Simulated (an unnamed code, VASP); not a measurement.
**Two plane-wave programs on SrAsO3**

```
Sr As O
1.0
     3.93400    0.02693    0.11953
     0.02693    4.10126    0.08771
     0.11953    0.08771    3.98287
Sr As O
1 1 3
Direct
  0.01751 0.01768 0.99537
  0.47458 0.48374 0.50117
  0.49243 0.50257 0.99453
  0.49260 0.01745 0.48414
  0.02658 0.47566 0.49170
```

Alike in both runs: task single point; functional LDA; k mesh 4 × 4 × 4; occupations fermi-dirac, width 0.2 eV; no spin polarisation.

|  | VASP | unnamed code |
| --- | --- | --- |
| version | VASP 6.6.1 | unnamed code |
| potentials or method | VASP PAW LDA potentials, release 64 (Sr_sv, As, O), cutoff 600 eV | plane waves, PAW |
| valence electrons in the cell | 33 | 43 |

The unnamed code gave:

- pressure (GPa): -8.3
- traceless stress, the component that is largest in VASP (GPa): 6.13
- rms of the force components (eV/Å): 0.368

Estimate VASP's values.

pressure (GPa): -7.7; traceless stress, the component that is largest in VASP (GPa): 6.50; rms of the force components (eV/Å): 0.419.

LDA's correlation is that of Perdew and Zunger in VASP and of Perdew and Wang (1992) in the unnamed code. Atom by atom the forces differ by 0.089 eV/Å (rms over components). VASP's potentials hold 33 valence electrons a cell and the unnamed code's 43, so a difference there can come from the potentials and not from the codes. The unnamed code's warnings: stress scf threshold loose.

The k mesh is coarse, so the values compare programs but aren't converged.
